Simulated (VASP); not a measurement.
A run of VASP 6.6.1 is set up as follows.

File INCAR:

```
ALGO = Normal
EDIFF = 1E-7
ENCUT = 520
GGA = PS
ISIF = 2
ISMEAR = 0
LASPH = T
LCHARG = T
LELF = T
LREAL = F
LVHAR = T
LWAVE = F
NBANDS = 24
NELM = 100
PREC = Accurate
SIGMA = 0.05
```

The input KPOINTS:

```
k-points
0
Gamma
  4 4 4
```

The input POSCAR:

```
AcP
1.0
    4.4596318731      0.0000000000      0.0000000000
   -2.2298159365      3.8621544936      0.0000000000
    0.0000000000      0.0000000000      7.6787351040
Ac P
2 2
Direct
    0.3333333333      0.6666666667      0.2500000000
    0.6666666667      0.3333333333      0.7500000000
    0.0000000000      0.0000000000      0.0000000000
    0.0000000000      0.0000000000      0.5000000000
```

Potentials or basis: VASP PAW PBE potentials, release 64 (Ac, P).

Run with:

```bash
$ cat potpaw_PBE.64/Ac/POTCAR potpaw_PBE.64/P/POTCAR > POTCAR
$ mpirun -np 1 vasp_std > vasp.out
```

Problem. Predict the band gap on the k mesh.

Solution. Zero (bands 16 and 17 overlap by 0.29 eV).

Problem. Predict the pressure.

Solution. -6.2 GPa.

Stress tensor (GPa, compression positive):
```
-6.28  0.00  0.00
 0.00 -6.28  0.00
 0.00  0.00 -6.10
```

Caveat: the k points lie up to 0.41 Å⁻¹ apart; the PAW data sets were made with another functional, which shifts forces and pressure a little; spin-orbit coupling is left out, which moves the levels of the heavy elements.

Time and hardware: the PBEsol single point behind this (4 atoms in its input) took 56 s of wall time on one MPI rank of Intel Xeon Platinum 8259CL (Skylake/Cascade Lake). The host was shared, so the time is rough.
